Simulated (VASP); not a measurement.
# SiMo3 (Pm-3n) in VASP: further runs, part 3 of 3

VASP 6.6.1.

## Step 5: Single point, r2SCAN

This run uses another cell than the first one, of 14.56 Å³/atom.

The input, POSCAR:

```
SiMo3
1.0
    4.8841114400      0.0000000000      0.0000000000
    0.0000000000      4.8841114400      0.0000000000
    0.0000000000      0.0000000000      4.8841114400
Si Mo
2 6
Direct
    0.0000000000      0.0000000000      0.0000000000
    0.5000000000      0.5000000000      0.5000000000
    0.2500000000      0.0000000000      0.5000000000
    0.5000000000      0.7500000000      0.0000000000
    0.7500000000      0.0000000000      0.5000000000
    0.5000000000      0.2500000000      0.0000000000
    0.0000000000      0.5000000000      0.7500000000
    0.0000000000      0.5000000000      0.2500000000
```

The input, INCAR.step1:

```
SYSTEM = SiMo3
ALGO = Normal
EDIFF = 1E-4
ENCUT = 520
GGA = PE
ISMEAR = -1
LASPH = .TRUE.
LCHARG = .FALSE.
LREAL = .FALSE.
LWAVE = .TRUE.
NBANDS = 56
NELM = 60
PREC = Accurate
SIGMA = 0.1
```

The input, INCAR.step2:

```
SYSTEM = SiMo3
ALGO = Normal
EDIFF = 1E-7
ENCUT = 520
ISIF = 2
ISMEAR = -1
ISTART = 1
LASPH = .TRUE.
LCHARG = .TRUE.
LELF = .TRUE.
LMIXTAU = .TRUE.
LREAL = .FALSE.
LVHAR = .TRUE.
LWAVE = .FALSE.
METAGGA = R2SCAN
NBANDS = 56
NELM = 60
PREC = Accurate
SIGMA = 0.1
```

The input, KPOINTS:

```
k-points
0
G
  7 7 7
  0 0 0
```

Potentials or basis: VASP PAW PBE potentials, release 64 (Si, Mo_sv).

Launch:

```
$ cat potpaw_PBE.64/Si/POTCAR potpaw_PBE.64/Mo_sv/POTCAR > POTCAR
$ cp INCAR.step1 INCAR
$ mpirun -np 1 vasp_std > vasp.out
$ cp INCAR.step2 INCAR
$ mpirun -np 1 vasp_std > vasp.out
```

OUTCAR:

```text
SYSTEM = SiMo3
   EDIFF = 1E-7
   ENCUT = 520
   ISIF = 2
   ISMEAR = -1
   ISTART = 1
   LASPH = .TRUE.
   LREAL = .FALSE.
   METAGGA = R2SCAN
   NELM = 60
   PREC = Accurate

 ion  position               nearest neighbor table
   1  0.000  0.000  0.000-   3 2.73   4 2.73   5 2.73   6 2.73   7 2.73   8 2.73   3 2.73   5 2.73
                             7 2.73   8 2.73   4 2.73   6 2.73
   2  0.500  0.500  0.500-   3 2.73   4 2.73   5 2.73   6 2.73   7 2.73   8 2.73   4 2.73   6 2.73
                             3 2.73   5 2.73   7 2.73   8 2.73
   3  0.250  0.000  0.500-   5 2.44   5 2.44   1 2.73   1 2.73   2 2.73   2 2.73   8 2.99   4 2.99
                             4 2.99   6 2.99   6 2.99   7 2.99   8 2.99   7 2.99
   4  0.500  0.750  0.000-   6 2.44   6 2.44   1 2.73   2 2.73   2 2.73   1 2.73   8 2.99   5 2.99
                             3 2.99   5 2.99   3 2.99   7 2.99   7 2.99   8 2.99
   5  0.750  0.000  0.500-   3 2.44   3 2.44   1 2.73   1 2.73   2 2.73   2 2.73   8 2.99   4 2.99
                             4 2.99   6 2.99   6 2.99   7 2.99   8 2.99   7 2.99
   6  0.500  0.250  0.000-   4 2.44   4 2.44   1 2.73   2 2.73   2 2.73   1 2.73   8 2.99   3 2.99
                             3 2.99   5 2.99   5 2.99   7 2.99   7 2.99   8 2.99
   7  0.000  0.500  0.750-   8 2.44   8 2.44   1 2.73   2 2.73   1 2.73   2 2.73   3 2.99   4 2.99
                             5 2.99   3 2.99   5 2.99   6 2.99   4 2.99   6 2.99
   8  0.000  0.500  0.250-   7 2.44   7 2.44   1 2.73   2 2.73   1 2.73   2 2.73   3 2.99   4 2.99
                             5 2.99   3 2.99   5 2.99   6 2.99   4 2.99   6 2.99

  LATTYP: Found a simple cubic cell.
 ALAT       =     4.8841114400

  Lattice vectors:

 A1 = (   4.8841114400,   0.0000000000,   0.0000000000)
 A2 = (   0.0000000000,   4.8841114400,   0.0000000000)
 A3 = (   0.0000000000,   0.0000000000,   4.8841114400)

Analysis of symmetry for initial positions (statically):
=====================================================================
 Subroutine PRICEL returns:
 Original cell was already a primitive cell.

 Routine SETGRP: Setting up the symmetry group for a
 simple cubic supercell.

 Subroutine GETGRP returns: Found 48 space group operations
 (whereof 24 operations were pure point group operations)
 out of a pool of 48 trial point group operations.

The static configuration has the point symmetry T_h .
 The point group associated with its full space group is O_h .

Analysis of symmetry for dynamics (positions and initial velocities):
=====================================================================
 Subroutine PRICEL returns:
 Original cell was already a primitive cell.

 Routine SETGRP: Setting up the symmetry group for a
 simple cubic supercell.

 Subroutine GETGRP returns: Found 48 space group operations
 (whereof 24 operations were pure point group operations)
 out of a pool of 48 trial point group operations.

The dynamic configuration has the point symmetry T_h .
 The point group associated with its full space group is O_h .

 Subroutine INISYM returns: Found 48 space group operations
 (whereof 24 operations are pure point group operations),
 and found     1 'primitive' translations

----------------------------------------------------------------------------------------

                                     Primitive cell

  volume of cell :     116.5083

  direct lattice vectors                    reciprocal lattice vectors
     4.884111440  0.000000000  0.000000000     0.204745533  0.000000000  0.000000000
     0.000000000  4.884111440  0.000000000     0.000000000  0.204745533  0.000000000
     0.000000000  0.000000000  4.884111440     0.000000000  0.000000000  0.204745533

  length of vectors
[... 75 lines left out ...]
   dimension x,y,z NGXF=    72 NGYF=   72 NGZF=   72
   ions per type =               2   6
   NGX,Y,Z   is equivalent  to a cutoff of  12.25, 12.25, 12.25 a.u.
   NGXF,Y,Z  is equivalent  to a cutoff of  24.51, 24.51, 24.51 a.u.
 SYSTEM =  SiMo3
   PREC   = accura    normal or accurate (medium, high low for compatibility)
   ISTART =      1    job   : 0-new  1-cont  2-samecut
   ICHARG =      0    charge: 1-file 2-atom 10-const
   ISPIN  =      1    spin polarized calculation?
   LNONCOLLINEAR =      F non collinear calculations
   LSORBIT =      F    spin-orbit coupling
   LASPH  =      T    aspherical Exc in radial PAW
   ENCUT  =  520.0 eV  38.22 Ry    6.18 a.u.   9.08  9.08  9.08*2*pi/ulx,y,z
   NELM   =     60;   NELMIN=  2; NELMDL=  0     # of ELM steps
   EDIFF  = 0.1E-06   stopping-criterion for ELM
   LREAL  =      F    real-space projection
   EDIFFG = 0.1E-05   stopping-criterion for IOM
   NSW    =      0    number of steps for IOM
   IBRION =     -1    ionic relax: 0-MD 1-quasi-New 2-CG
   NFREE  =      0    steps in history (QN), initial steepest desc. (CG)
   ISIF   =      2    stress and relaxation
   ISYM   =      2    0-nonsym 1-usesym 2-fastsym
   POTIM  = 0.5000    time-step for ionic-motion
   TEBEG  =    0.0;   TEEND  =   0.0 temperature during run
   PSTRESS=    0.0 pullay stress
   NELECT =      92.0000    total number of electrons
   NUPDOWN=      -1.0000    fix difference up-down
   EMIN   =  10.00;   EMAX   =-10.00  energy-range for DOS
   EFERMI =   0.00;   METHOD = LEGACY
   ISMEAR =    -1;   SIGMA  =   0.10  broadening in eV -4-tet -1-fermi 0-gaus
   EFERMI_NEDOS =   21; number of points for ismear=-14 and -15
   IALGO  =     38    algorithm
   IMIX   =      4    mixing-type and parameters
     AMIX     =   0.40;   BMIX     =  1.00
     AMIX_MAG =   1.60;   BMIX_MAG =  1.00
  volume/ion in A,a.u.               =      14.56        98.28
  Fermi-wavevector in a.u.,A,eV,Ry     =   1.513161  2.859460 31.152674  2.289657
  Thomas-Fermi vector in A             =   2.622989
   LORBIT       =      0    0 simple, 1 ext, 2 COOP (PROOUT), +10 PAW based schemes
   METAGGA = R2SCAN    functional components
   LHFCALC =     F    Hartree Fock is set to
   AEXX    =    0.0000 exact exchange contribution
   IVDW    =     0    specifies the selected vdW correction
   LEPSILON=     F    determine dielectric tensor
   LRPA    =     F    only Hartree local field effects (RPA)
 non-spin polarized calculation
  energy-cutoff  :      520.00
  volume of cell :      116.51
 maximum number of plane-waves:      3145
   NGX = 19   NGY = 19   NGZ = 19

 number of electron      91.9999981 magnetization

 Free energy of the ion-electron system (eV)
  ---------------------------------------------------
  ext. energy  EPLUGINS =         0.00000000
  ---------------------------------------------------
  free energy    TOTEN  =      -176.67590994 eV

  energy without entropy =     -176.56289471  energy(sigma->0) =     -176.61940233

 E-fermi :  12.8209     XC(G=0): -14.2816

 val. band max:       12.8130105982   @ k =   0.4286   0.2857   0.1429
 cond. band min:      12.8440910742   @ k =   0.4286   0.1429   0.1429
 fundamental gap:      0.0310804760
 Fermi energy:        12.8208765691

 k-point     1 :       0.0000    0.0000    0.0000
  band No.  band energies     occupation
      1     -50.4490      2.00000
      2     -50.3181      2.00000
      3     -50.3181      2.00000
      4     -49.9540      2.00000
      5     -49.9540      2.00000
      6     -49.9540      2.00000
[... 1169 lines left out ...]
     55      14.5709      0.00000
     56      14.9468      0.00000

------------------------ aborting loop because EDIFF is reached ----------------------------------------

  FORCE on cell =-STRESS in cart. coord.  units (eV):
  Direction    XX          YY          ZZ          XY          YZ          ZX
  --------------------------------------------------------------------------------------
  -------------------------------------------------------------------------------------
  Total        0.6660828      0.6660828      0.6660828      0.0000000      0.0000000      0.0000000
  in kB        9.1597178      9.1597178      9.1597178      0.0000000      0.0000000      0.0000000
  external PRESSURE =       9.1597178 kB  Pullay stress =       0.0000000 kB

 VOLUME and BASIS-vectors are now :
 -----------------------------------------------------------------------------
  energy-cutoff  :      520.00
  volume of cell :      116.51
      direct lattice vectors                 reciprocal lattice vectors
     4.884111440  0.000000000  0.000000000     0.204745533  0.000000000  0.000000000
     0.000000000  4.884111440  0.000000000     0.000000000  0.204745533  0.000000000
     0.000000000  0.000000000  4.884111440     0.000000000  0.000000000  0.204745533

 POSITION                                       TOTAL-FORCE (eV/Angst)
 -----------------------------------------------------------------------------------
      0.00000      0.00000      0.00000         0.000000     -0.000000      0.000000
      2.44206      2.44206      2.44206         0.000000     -0.000000      0.000000
      1.22103      0.00000      2.44206        -0.000000      0.000000     -0.000000
      2.44206      3.66308      0.00000         0.000000      0.000000     -0.000000
      3.66308      0.00000      2.44206         0.000000     -0.000000     -0.000000
      2.44206      1.22103      0.00000        -0.000000     -0.000000      0.000000
      0.00000      2.44206      3.66308        -0.000000      0.000000      0.000000
      0.00000      2.44206      1.22103        -0.000000     -0.000000     -0.000000
 -----------------------------------------------------------------------------------
    total drift:                                0.000000      0.000000     -0.000000

  FREE ENERGIE OF THE ION-ELECTRON SYSTEM (eV)
  ---------------------------------------------------
  free  energy   TOTEN  =      -176.6759099444 eV

  energy  without entropy=     -176.5628947134  energy(sigma->0) =     -176.61940233
```

Run time: 3.4 min. Hardware: 1 thread of Intel Xeon 6975P-C (Granite Rapids), shared host; peak memory 0.27 GiB.

What came out:

```yaml
Free_energy: -176.6759 eV
Pressure: 0.9 GPa
Band_gap_on_the_k_mesh: zero (bands 46 and 47 overlap by 2.16 eV)
```

Caveat: the PAW data sets were made with another functional, which shifts forces and pressure a little.

The gap in the log of VASP goes by the Fermi energy; the results here count the filled bands.